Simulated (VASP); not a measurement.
ScCl: single point with PBE+D3(BJ)

System: ScCl, a slab with vacuum.

```
Cl Sc
1.0
     3.47694    0.00000    0.00000
    -1.73847    3.01111    0.00000
     0.00000    0.00000   25.73543
Cl Sc
2 2
Direct
  0.00000 0.00000 0.38857
  0.00000 0.00000 0.61143
  0.33333 0.66667 0.45097
  0.66667 0.33333 0.54903
```

```yaml
Program: VASP 6.6.1
Task: single point
Functional: PBE
Dispersion: D3(BJ)
Potentials_or_basis: VASP PAW PBE potentials, release 64 (Cl, Sc_sv)
Cutoff: 400 eV
k_mesh: 9 × 9 × 1
Occupations: gaussian, width 0.05 eV
Spin: no spin polarisation
```

The largest force is 0.037 eV/Å and the band gap on the k mesh is zero (bands 18 and 19 overlap by 0.21 eV). The dispersion energy per atom is -0.240 eV.

Forces in eV/Å, atoms in the order of the input:
```
Cl   0.000  0.000 -0.037
Cl   0.000  0.000  0.037
Sc   0.000  0.000  0.027
Sc   0.000  0.000 -0.027
```

Levels at points of the mesh, in eV from the Fermi level:
| k point | band 15 | band 16 | band 17 | band 18 | band 19 | band 20 | band 21 | band 22 |
| --- | --- | --- | --- | --- | --- | --- | --- | --- |
| (0.00, 0.00, 0.00) | -3.90 | -3.90 | -1.92 | 0.11 | 1.43 | 1.43 | 1.61 | 1.94 |

Wall time 98 s on 1 thread of Intel Xeon 8481C, on a shared host, peak memory 0.31 GiB.
